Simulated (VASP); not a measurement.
# La16HO24 (a cell with a defect) in VASP: a series of runs

The runs below take La16HO24 (a cell with a defect) through single point, with PBE.

Program: VASP 6.6.1. These are calculated values, not measurements. Logs are shortened: lines on timing, memory, paths and dates and some standing lists are left out, and cuts for length are marked.

**1. The cell of the first run**

The cell holds a defect, 41 atoms: a = 7.881 Å, b = 7.881 Å, c = 12.376 Å, α = 90.00°, β = 90.00°, γ = 120.00°.

**2. Single point, PBE**

INCAR

```
SYSTEM = La16HO24
PREC     = Accurate       ! precision mode
ENCUT    = 520            ! plane-wave cutoff, eV
EDIFF    = 1E-6           ! SCF threshold, eV
ISMEAR   = -1             ! smearing method
SIGMA    = 0.01           ! smearing width, eV
LREAL    = Auto         
LASPH    = .True.         ! aspherical terms in the spheres
NELM     = 60             ! most SCF steps
ALGO     = Normal         ! electronic algorithm
ISIF     = 2              ! what is computed and relaxed
LWAVE    = .False.        ! write WAVECAR
LCHARG   = .False.        ! write CHGCAR
GGA      = PE             ! functional
NBANDS   = 186            ! bands
NELECT   = 322.0
```

KPOINTS

```
Automatic mesh
0
Gamma
  1 1 1
  0 0 0
```

POSCAR

```
La16HO24
1.0
    7.8811453700     -0.0000000600      0.0000000000
   -3.9405726400      6.8252721300      0.0000000000
    0.0000000000      0.0000000000     12.3757188400
La O H
16 24 1
Direct
    0.3189140712      0.1697971886      0.3759987650
    0.1438892663      0.3231604494      0.1297636946
    0.3341299287      0.1659186621      0.8743968847
    0.1671169816      0.3371962269      0.6252035215
    0.3302617156      0.6629898316      0.3776354376
    0.1628372304      0.8419948539      0.1300248511
    0.3290778153      0.6680851595      0.8802036585
    0.1657954617      0.8318179703      0.6235843832
    0.8207642356      0.1524126847      0.3752924626
    0.6545049311      0.3236865867      0.1194147200
    0.8313822161      0.1695091460      0.8744797890
    0.6639733030      0.3337647198      0.6198306619
    0.8473825019      0.6711670925      0.3728210910
    0.6728492791      0.8280918230      0.1262633727
    0.8295703339      0.6669008888      0.8742822247
    0.6583485969      0.8324503304      0.6243324610
    0.3361904213      0.1805492875      0.1761416067
    0.1526670893      0.3355176124      0.3200568833
   -0.0159699242     -0.0135163843     -0.0022016499
    0.3306645618      0.1657793269      0.6774187511
    0.1713841544      0.3332179241      0.8241066343
   -0.0029165228      0.0049067640      0.4975007981
    0.3323630174      0.6635081992      0.1707605051
    0.1869806296      0.8444035493      0.3270446794
   -0.0060159069      0.4861952661     -0.0122939929
    0.3255567062      0.6656618129      0.6857671146
    0.1678668080      0.8377951679      0.8215231884
    0.0060344859      0.5119491112      0.5026567814
    0.8132003583      0.1603615252      0.1826146852
    0.6508166201      0.3235282047      0.3432156188
    0.5061092935      0.0071938568     -0.0038468068
    0.8325546758      0.1711643181      0.6786144796
    0.6607071615      0.3322959138      0.8151466699
    0.5004971855     -0.0148861420      0.5084777766
    0.8674599231      0.6093776150      0.1920183410
    0.6523908161      0.8130386501      0.3216446698
    0.5340576638      0.5180244780      0.0003964214
    0.8313062335      0.6666080067      0.6759393218
    0.6619555584      0.8331322080      0.8178207772
    0.4746234158      0.4985326539      0.5073864461
   -0.0348144346     -0.0595869285      0.2212679550
```

Potentials or basis: VASP PAW PBE potentials, release 64 (La, O, H).

The run is started by

```console
$ cat potpaw_PBE.64/La/POTCAR potpaw_PBE.64/O/POTCAR potpaw_PBE.64/H/POTCAR > POTCAR
$ mpirun -np 1 vasp_gam > vasp.out
```

OUTCAR:

```text
SYSTEM = La16HO24
   PREC = Accurate
   ENCUT = 520
   EDIFF = 1E-6
   ISMEAR = -1
   LREAL = Auto
   LASPH = .True.
   NELM = 60
   ISIF = 2
   GGA = PE
   NELECT = 322.0

 ion  position               nearest neighbor table
   1  0.319  0.170  0.376-  30 2.30  24 2.31  18 2.37  17 2.48  22 2.66  40 2.77
   2  0.144  0.323  0.130-  29 2.35  18 2.36  17 2.36  23 2.38  25 2.77  19 2.82
   3  0.334  0.166  0.874-  27 2.33  21 2.34  33 2.35  20 2.44  31 2.71
   4  0.167  0.337  0.625-  26 2.36  20 2.38  32 2.38  21 2.46  40 2.56  28 2.75  22 2.76
   5  0.330  0.663  0.378-  36 2.31  24 2.31  18 2.35  23 2.56  40 2.65  28 2.70  34 2.73
   6  0.163  0.842  0.130-  35 2.26  17 2.38  23 2.43  24 2.45  19 2.75
   7  0.329  0.668  0.880-  27 2.37  21 2.39  39 2.40  26 2.41  25 2.65  31 2.72
   8  0.166  0.832  0.624-  26 2.35  38 2.37  20 2.37  27 2.45  28 2.65  34 2.69  22 2.81
   9  0.821  0.152  0.375-  30 2.36  18 2.37  29 2.39  36 2.41  22 2.68  34 2.74
  10  0.655  0.324  0.119-  35 2.22  17 2.29  29 2.33  37 2.62  31 2.65  30 2.77
  11  0.831  0.170  0.874-  33 2.39  39 2.40  21 2.40  32 2.42  25 2.58  31 2.68  19 2.76
  12  0.664  0.334  0.620-  32 2.37  38 2.38  20 2.38  33 2.42  28 2.75  34 2.75  40 2.79
  13  0.847  0.671  0.373-  35 2.31  24 2.39  36 2.39  30 2.41  28 2.70  22 2.75
  14  0.673  0.828  0.126-  29 2.38  23 2.39  36 2.42  37 2.63  19 2.65
  15  0.830  0.667  0.874-  39 2.38  33 2.40  27 2.40  38 2.45  37 2.55  19 2.66  25 2.74
  16  0.658  0.832  0.624-  39 2.39  26 2.40  38 2.40  32 2.41  34 2.56  40 2.70  22 2.79
  17  0.336  0.181  0.176-  10 2.29   2 2.36   6 2.38   1 2.48
  18  0.153  0.336  0.320-   5 2.35   2 2.36   1 2.37   9 2.37
  19  0.984  0.986  0.998-  14 2.65  15 2.66   6 2.75  11 2.76   2 2.82
  20  0.331  0.166  0.677-   8 2.37   4 2.38  12 2.38   3 2.44
  21  0.171  0.333  0.824-   3 2.34   7 2.39  11 2.40   4 2.46
  22  0.997  0.005  0.498-   1 2.66   9 2.68  13 2.75   4 2.76  16 2.79   8 2.81
  23  0.332  0.664  0.171-   2 2.38  14 2.39   6 2.43   5 2.56
  24  0.187  0.844  0.327-   5 2.31   1 2.31  13 2.39   6 2.45
  25  0.994  0.486  0.988-  11 2.58   7 2.65  15 2.74   2 2.77
  26  0.326  0.666  0.686-   8 2.35   4 2.36  16 2.40   7 2.41
  27  0.168  0.838  0.822-   3 2.33   7 2.37  15 2.40   8 2.45
  28  0.006  0.512  0.503-   8 2.65  13 2.70   5 2.70  12 2.75   4 2.75
  29  0.813  0.160  0.183-  10 2.33   2 2.35  14 2.38   9 2.39
  30  0.651  0.324  0.343-   1 2.30   9 2.36  13 2.41  10 2.77
  31  0.506  0.007  0.996-  10 2.65  11 2.68   3 2.71   7 2.72
  32  0.833  0.171  0.679-  12 2.37   4 2.38  16 2.41  11 2.42
  33  0.661  0.332  0.815-   3 2.35  11 2.39  15 2.40  12 2.42
  34  0.500  0.985  0.508-  16 2.56   8 2.69   5 2.73   9 2.74  12 2.75
  35  0.867  0.609  0.192-  10 2.22   6 2.26  13 2.31
  36  0.652  0.813  0.322-   5 2.31  13 2.39   9 2.41  14 2.42
  37  0.534  0.518  0.000-  15 2.55  10 2.62  14 2.63
  38  0.831  0.667  0.676-   8 2.37  12 2.38  16 2.40  15 2.45
  39  0.662  0.833  0.818-  15 2.38  16 2.39   7 2.40  11 2.40
  40  0.475  0.499  0.507-   4 2.56   5 2.65  16 2.70   1 2.77  12 2.79
  41  0.965  0.940  0.221-

  LATTYP: Found a hexagonal cell.
 ALAT       =     7.8811453700
 C/A-ratio  =     1.5702944507

  Lattice vectors:

 A1 = (   7.8811453700,  -0.0000000600,   0.0000000000)
 A2 = (  -3.9405726400,   6.8252721300,   0.0000000000)
 A3 = (   0.0000000000,   0.0000000000,  12.3757188400)

Analysis of symmetry for initial positions (statically):
=====================================================================
 Subroutine PRICEL returns:
 Original cell was already a primitive cell.

 Routine SETGRP: Setting up the symmetry group for a
 hexagonal supercell.

 Subroutine GETGRP returns: Found  1 space group operations
 (whereof  1 operations were pure point group operations)
 out of a pool of 24 trial point group operations.

The static configuration has the point symmetry C_1 .

Analysis of symmetry for dynamics (positions and initial velocities):
=====================================================================
 Subroutine PRICEL returns:
 Original cell was already a primitive cell.

 Routine SETGRP: Setting up the symmetry group for a
 hexagonal supercell.

 Subroutine GETGRP returns: Found  1 space group operations
 (whereof  1 operations were pure point group operations)
 out of a pool of 24 trial point group operations.

The dynamic configuration has the point symmetry C_1 .

 Subroutine INISYM returns: Found  1 space group operations
 (whereof  1 operations are pure point group operations),
 and found     1 'primitive' translations

----------------------------------------------------------------------------------------

                                     Primitive cell

  volume of cell :     665.7018

  direct lattice vectors                    reciprocal lattice vectors
     7.881145370 -0.000000060  0.000000000     0.126885111  0.073257152  0.000000000
    -3.940572640  6.825272130  0.000000000     0.000000001  0.146514305  0.000000000
     0.000000000  0.000000000 12.375718840     0.000000000  0.000000000  0.080803387

  length of vectors
     7.881145370  7.881145372 12.375718840     0.146514305  0.146514305  0.080803387

  position of ions in fractional coordinates (direct lattice)
     0.318914071  0.169797189  0.375998765
     0.143889266  0.323160449  0.129763695
     0.334129929  0.165918662  0.874396885
     0.167116982  0.337196227  0.625203521
     0.330261716  0.662989832  0.377635438
     0.162837230  0.841994854  0.130024851
[... 33 lines left out ...]
     0.474623416  0.498532654  0.507386446
     0.965185565  0.940413071  0.221267955

  ion indices of the primitive-cell ions
   primitive index   ion index
                 1           1
                 2           2
                 3           3
                 4           4
                 5           5
                 6           6
[... 33 lines left out ...]
                40          40
                41          41

----------------------------------------------------------------------------------------

 KPOINTS: Automatic mesh

Automatic generation of k-mesh.
 Grid dimensions read from file:
 generate k-points for:    1    1    1

 Generating k-lattice:

  Cartesian coordinates                     Fractional coordinates (reciprocal lattice)
     0.126885111  0.073257152  0.000000000     1.000000000  0.000000000  0.000000000
     0.000000001  0.146514305  0.000000000     0.000000000  1.000000000  0.000000000
     0.000000000  0.000000000  0.080803387     0.000000000  0.000000000  1.000000000

  Length of vectors
     0.146514305  0.146514305  0.080803387

  Shift w.r.t. Gamma in fractional coordinates (k-lattice)
     0.000000000  0.000000000  0.000000000

 Subroutine IBZKPT returns following result:
 ===========================================

 Found      1 irreducible k-points:

 Following reciprocal coordinates:
            Coordinates               Weight
  0.000000  0.000000  0.000000      1.000000
   k-points           NKPTS =      1   k-points in BZ     NKDIM =      1   number of bands    NBANDS=    186
   number of dos      NEDOS =    301   number of ions     NIONS =     41
   total plane-waves  NPLWV = 345600
   dimension x,y,z NGX =    60 NGY =   60 NGZ =   96
   dimension x,y,z NGXF=   120 NGYF=  120 NGZF=  192
   ions per type =              16  24   1
   NGX,Y,Z   is equivalent  to a cutoff of  12.66, 12.66, 12.90 a.u.
   NGXF,Y,Z  is equivalent  to a cutoff of  25.31, 25.31, 25.79 a.u.
 SYSTEM =  La16HO24
   PREC   = accura    normal or accurate (medium, high low for compatibility)
   ISTART =      0    job   : 0-new  1-cont  2-samecut
   ICHARG =      2    charge: 1-file 2-atom 10-const
   ISPIN  =      1    spin polarized calculation?
   LNONCOLLINEAR =      F non collinear calculations
   LSORBIT =      F    spin-orbit coupling
   LASPH  =      T    aspherical Exc in radial PAW
   ENCUT  =  520.0 eV  38.22 Ry    6.18 a.u.  14.65 14.65 23.01*2*pi/ulx,y,z
   NELM   =     60;   NELMIN=  2; NELMDL= -5     # of ELM steps
   EDIFF  = 0.1E-05   stopping-criterion for ELM
   LREAL  =      T    real-space projection
   EDIFFG = 0.1E-04   stopping-criterion for IOM
   NSW    =      0    number of steps for IOM
   IBRION =     -1    ionic relax: 0-MD 1-quasi-New 2-CG
   NFREE  =      0    steps in history (QN), initial steepest desc. (CG)
   ISIF   =      2    stress and relaxation
   ISYM   =      2    0-nonsym 1-usesym 2-fastsym
   POTIM  = 0.5000    time-step for ionic-motion
   TEBEG  =    0.0;   TEEND  =   0.0 temperature during run
   PSTRESS=    0.0 pullay stress
   NELECT =     322.0000    total number of electrons
   NUPDOWN=      -1.0000    fix difference up-down
   EMIN   =  10.00;   EMAX   =-10.00  energy-range for DOS
   EFERMI =   0.00;   METHOD = LEGACY
   ISMEAR =    -1;   SIGMA  =   0.01  broadening in eV -4-tet -1-fermi 0-gaus
   EFERMI_NEDOS =   21; number of points for ismear=-14 and -15
   IALGO  =     38    algorithm
   IMIX   =      4    mixing-type and parameters
     AMIX     =   0.40;   BMIX     =  1.00
     AMIX_MAG =   1.60;   BMIX_MAG =  1.00
  volume/ion in A,a.u.               =      16.24       109.57
  Fermi-wavevector in a.u.,A,eV,Ry     =   1.285090  2.428468 22.469427  1.651456
  Thomas-Fermi vector in A             =   2.417245
   LORBIT       =      0    0 simple, 1 ext, 2 COOP (PROOUT), +10 PAW based schemes
   GGA     = PE    functional components
   LHFCALC =     F    Hartree Fock is set to
   AEXX    =    0.0000 exact exchange contribution
   IVDW    =     0    specifies the selected vdW correction
   LEPSILON=     F    determine dielectric tensor
   LRPA    =     F    only Hartree local field effects (RPA)
 non-spin polarized calculation
  energy-cutoff  :      520.00
  volume of cell :      665.70
 maximum number of plane-waves:      8979
 NGX is ok and might be reduce to    60

 number of electron     321.9999995 magnetization

 Free energy of the ion-electron system (eV)
  ---------------------------------------------------
  ext. energy  EPLUGINS =         0.00000000
  ---------------------------------------------------
  free energy    TOTEN  =      -326.71235757 eV

  energy without entropy =     -326.71235757  energy(sigma->0) =     -326.71235757

 E-fermi :   6.8319     XC(G=0): -10.4310

 val. band max:        6.5421485484   @ k =   0.0000   0.0000   0.0000
 cond. band min:       9.6788127798   @ k =   0.0000   0.0000   0.0000
 fundamental gap:      3.1366642315
 Fermi energy:         6.8319285305

 k-point     1 :       0.0000    0.0000    0.0000
  band No.  band energies     occupation
      1     -24.0668      2.00000
      2     -23.9991      2.00000
      3     -23.9558      2.00000
      4     -23.9241      2.00000
      5     -23.8986      2.00000
      6     -23.8911      2.00000
[... 165 lines left out ...]
    172      10.4673      0.00000
    173      10.4994      0.00000
 [bands above 173 left out]

------------------------ aborting loop because EDIFF is reached ----------------------------------------

  FORCE on cell =-STRESS in cart. coord.  units (eV):
  Direction    XX          YY          ZZ          XY          YZ          ZX
  --------------------------------------------------------------------------------------
  -------------------------------------------------------------------------------------
  Total       20.5718995     20.0135581     15.3101362      2.6389917     -0.0928921     -1.0466767
  in kB       49.5114031     48.1676154     36.8476584      6.3513912     -0.2235679     -2.5190883
  external PRESSURE =      44.8422256 kB  Pullay stress =       0.0000000 kB

 VOLUME and BASIS-vectors are now :
 -----------------------------------------------------------------------------
  energy-cutoff  :      520.00
  volume of cell :      665.70
      direct lattice vectors                 reciprocal lattice vectors
     7.881145370 -0.000000060  0.000000000     0.126885111  0.073257152  0.000000000
    -3.940572640  6.825272130  0.000000000     0.000000001  0.146514305  0.000000000
     0.000000000  0.000000000 12.375718840     0.000000000  0.000000000  0.080803387

 POSITION                                       TOTAL-FORCE (eV/Angst)
 -----------------------------------------------------------------------------------
      1.84431      1.15891      4.65325         0.019979     -0.044564     -0.038457
     -0.13943      2.20566      1.60592         0.080307     -0.101396     -0.002760
      1.97951      1.13244     10.82129         0.010065     -0.019003     -0.053518
     -0.01167      2.30146      7.73734         0.008022      0.005427      0.013445
     -0.00972      4.52509      4.67351         0.017393     -0.024450      0.014252
     -2.03460      5.74684      1.60915        -0.024560      0.001703      0.039011
[... 33 lines left out ...]
      1.77607      3.40262      6.27927         0.002508     -0.014806      0.000125
      3.90100      6.41858      2.73835         0.061923      0.591693      0.179313
 -----------------------------------------------------------------------------------
    total drift:                                0.002460      0.009090      0.006696

  FREE ENERGIE OF THE ION-ELECTRON SYSTEM (eV)
  ---------------------------------------------------
  free  energy   TOTEN  =      -326.7123575671 eV

  energy  without entropy=     -326.7123575671  energy(sigma->0) =     -326.71235757
```

Wall time 13 min (1 thread of Intel Xeon Platinum 8259CL at 2.50GHz (Skylake/Cascade Lake), shared host); peak memory 0.73 GiB.

What came out:

```
Free energy   : -326.7124 eV
Largest force : 0.643 eV/Å
```

Forces in eV/Å, atoms in the order of the input:
```
La   0.020 -0.045 -0.038
La   0.080 -0.101 -0.003
La   0.010 -0.019 -0.054
La   0.008  0.005  0.013
La   0.017 -0.024  0.014
La  -0.025  0.002  0.039
La   0.015 -0.013  0.025
La   0.019 -0.034  0.016
La   0.030 -0.039 -0.025
La  -0.009 -0.067 -0.058
La   0.002 -0.017 -0.011
La   0.010 -0.013 -0.007
La  -0.025  0.022 -0.001
La   0.101 -0.048  0.104
La   0.005 -0.024 -0.016
La  -0.003 -0.014  0.028
O    0.048 -0.002 -0.003
O    0.003  0.006 -0.028
O    0.003 -0.006  0.021
O    0.015 -0.017 -0.008
O    0.008 -0.020 -0.001
O    0.013 -0.016 -0.029
O   -0.025 -0.034 -0.036
O    0.049 -0.066 -0.007
O    0.010 -0.056  0.025
O    0.014 -0.011  0.025
O    0.000 -0.021  0.016
O    0.032 -0.009  0.021
O   -0.019  0.042  0.004
O    0.043 -0.026  0.066
O    0.014 -0.024 -0.032
O    0.006 -0.017 -0.007
O    0.011 -0.012 -0.004
O    0.015 -0.037  0.003
O   -0.556  0.276 -0.168
O   -0.005 -0.046 -0.036
O   -0.035 -0.027 -0.024
O    0.012 -0.016 -0.011
O    0.023 -0.010  0.007
O    0.003 -0.015  0.000
H    0.062  0.592  0.179
```

Caveat: the k points lie up to 0.92 Å⁻¹ apart, too coarse for converged energies, forces and pressures; the cell carries a net charge on a neutralising background, which shifts energy and pressure; the cell is charged against a uniform background, so pressure and absolute levels hang on convention; spin-orbit coupling is left out, which moves the levels of the heavy elements.

[end of part 1 of 2]
